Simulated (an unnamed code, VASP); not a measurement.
# One calculation of SiC5, two programs

Contents of INCAR:

```
SYSTEM = SiC5
PREC = Accurate
ENCUT = 600
EDIFF = 1E-6
ISMEAR = 0
SIGMA = 0.1
LREAL = .False.
LASPH = .True.
NELM = 80
ALGO = Normal
ISIF = 3
LWAVE = .False.
LCHARG = .False.
GGA = PE
IBRION = 2
NSW = 90
EDIFFG = -0.04
```

Contents of KPOINTS:

```
regular mesh
0
Gamma
  6 6 4
  0 0 0
```

The input POSCAR:

```
SiC5
1.0
    4.9585570500      0.0000000000      0.0000000000
   -2.4792785200      4.2942363700      0.0000000000
    0.0000000000      0.0000000000      4.0406075900
Si C
1 5
Direct
    0.0000000000      0.0000000000      0.0000000000
    0.3333333300      0.6666666700      0.0000000000
    0.6666666700      0.3333333300      0.0000000000
    0.5000000000      0.0000000000      0.5000000000
    0.5000000000      0.5000000000      0.5000000000
    0.0000000000      0.5000000000      0.5000000000
```

Input for the unnamed code:

```yaml
crystal:
  lattice:
    - [4.95855705, 0.0, 0.0]
    - [-2.47927852, 4.29423637, 0.0]
    - [0.0, 0.0, 4.04060759]
  atoms:
    - { symbol: Si, position: [0.0, 0.0, 0.0] }
    - { symbol: C, position: [0.33333333, 0.66666667, 0.0] }
    - { symbol: C, position: [0.66666667, 0.33333333, 0.0] }
    - { symbol: C, position: [0.5, 0.0, 0.5] }
    - { symbol: C, position: [0.5, 0.5, 0.5] }
    - { symbol: C, position: [0.0, 0.5, 0.5] }
basis:
  ecutwfc: 420
kpoints:
  mp_grid: { grid: [6, 6, 4] }
hamiltonian:
  xc: pbe
scf:
  occupations: { method: gaussian, width: 0.1 }
  lower_state_search: "off"
output:
  forces: true
  stress: true
  eigenvalues: true
relax:
  adjacent_minimum: "off"
  f_tol: 0.04
  max_steps: 70
  cell: { stress_tol: 0.4 }
```

Change from the starting cell: species swapped into the HoNi5 type (P6/mmm, No. 191).

Alike in both runs: task relaxation of cell and atoms; functional PBE; k mesh 6 × 6 × 4; occupations gaussian, width 0.1 eV; no spin polarisation.

```csv
,VASP,unnamed code
version,VASP 6.6.1,unnamed code
potentials or method,"VASP PAW PBE potentials, release 64 (Si, C), cutoff 600 eV","scalar-relativistic, plane waves, PAW"
valence electrons in the cell,24,24
```

The unnamed code gave:

```
gap on the k mesh at the Fermi level, each at its own relaxed structure (eV) : none
relaxed volume (Å³/atom)                                                     : 13.48
relaxed cell length with the largest relative difference (Å)                 : 8.405
```

Q: Which values does VASP return?

A: gap on the k mesh at the Fermi level, each at its own relaxed structure (eV): none; relaxed volume (Å³/atom): 9.71; relaxed cell length with the largest relative difference (Å): 6.013.

A gap of «none» marks a metal or a gap that the smearing closes. One of these differences is far larger than is usual between the two programs; its cause wasn't traced.

The k mesh is coarse, so the values compare programs but aren't converged. Noted on VASP's run: the volume moved by over 15 %.

Time and hardware:

- unnamed code: 96 s of wall time on 1 thread of an Intel Xeon at 2.7 GHz, started by `dft run input.yaml --threads 1 --pin off --max-ram 2560MiB --backend cpu --events-out ev --progress --plain --runs-dir out`.

Each time is that of a single run on a shared host, so it is rough. The unnamed code's time covers its whole relaxation, of 38 steps. The unnamed code was a development build. These times show the scale of the cost.
